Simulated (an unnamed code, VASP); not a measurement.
**Two plane-wave programs on Rh**

The input INCAR:

```
SYSTEM = Rh
  PREC = Accurate
  ENCUT = 520
  EDIFF = 1E-7
  ISMEAR = 0
  SIGMA = 0.15
  LREAL = .FALSE.
  LASPH = .TRUE.
  NELM = 80
  ALGO = Fast
  ISIF = 2
  LWAVE = .FALSE.
  LCHARG = .FALSE.
  NBANDS = 38
```

KPOINTS

```
regular mesh
0
G
  18 18 6
  0 0 0
```

The input POSCAR:

```
Rh
1.0
    2.7060185161      0.0000000000      0.0000000000
   -1.3530092581      2.1745688233      0.0000000000
    0.0000000000      0.0000000000      8.9849559882
Rh
4
Direct
    0.0000000000      0.0000000000      0.0000000000
    0.3333333333      0.6666666667      0.2500000000
    0.0000000000      0.0000000000      0.5000000000
    0.6666666667      0.3333333333      0.7500000000
```

Input for the unnamed code:

```yaml
crystal:
  lattice:
    - [2.7060185161, 0.0, 0.0]
    - [-1.3530092581, 2.1745688233, 0.0]
    - [0.0, 0.0, 8.9849559882]
  atoms:
    - { symbol: Rh, position: [0.0, 0.0, 0.0] }
    - { symbol: Rh, position: [0.3333333333, 0.6666666667, 0.25] }
    - { symbol: Rh, position: [0.0, 0.0, 0.5] }
    - { symbol: Rh, position: [0.6666666667, 0.3333333333, 0.75] }
basis:
  ecutwfc: 420
kpoints:
  mp_grid: { grid: [18, 18, 6] }
hamiltonian:
  xc: lda
  pseudopotentials: { kind: paw, paw: { folder: soft_1 } }
scf:
  occupations: { method: gaussian, width: 0.15 }
output:
  forces: true
  stress: true
  eigenvalues: true
```

Change from the starting cell: strain +e along x and -e along y +0.0367, strain +e along z and -e/2 along x and y +0.0367.

Alike in both runs: task single point; functional LDA; k mesh 18 × 18 × 6; occupations gaussian, width 0.15 eV; no spin polarisation.

```csv
,VASP,unnamed code
version,VASP 6.6.1,unnamed code
potentials or method,"VASP PAW LDA potentials, release 64 (Rh_pv)","scalar-relativistic, plane waves, PAW"
plane-wave cutoff (eV),520,420
valence electrons in the cell,60,68
```

VASP gave:

* gap on the k mesh at the Fermi level (eV): none
* pressure (GPa): 4.3
* traceless stress, the component that is largest in VASP (GPa): 22.35
* rms of the force components (eV/Å): 0.054

Problem. Which values does the unnamed code return?

Solution. gap on the k mesh at the Fermi level (eV): none; pressure (GPa): 3.4; traceless stress, the component that is largest in VASP (GPa): 22.30; rms of the force components (eV/Å): 0.053.

The unnamed code warns that its potentials were made for another functional, while VASP's fit it. LDA's correlation is that of Perdew and Zunger in VASP and of Perdew and Wang (1992) in the unnamed code. Atom by atom the forces differ by 0.001 eV/Å (rms over components). A gap of «none» marks a metal or a gap that the smearing closes. VASP's potentials hold 60 valence electrons a cell and the unnamed code's 68, so a difference there can come from the potentials and not from the codes.

Cost of the runs:

|  | unnamed code | VASP |
| --- | --- | --- |
| wall time | 32 s | not given |
| run on | 2 threads | 1 core |
| processor | Arm Neoverse N1 | AMD EPYC 9R45 (Zen 5) |
| launch command | `dft run input.yaml --threads 2 --pin off --max-ram 4096MiB --backend cpu --events-out ev --progress --plain --runs-dir out` | `mpirun -np 1 vasp_std > vasp.out` |

Each run was timed once on a host shared with other jobs, which can slow it. A time includes anything else that the run computed. The unnamed code was a development build. These times show the scale of the cost.
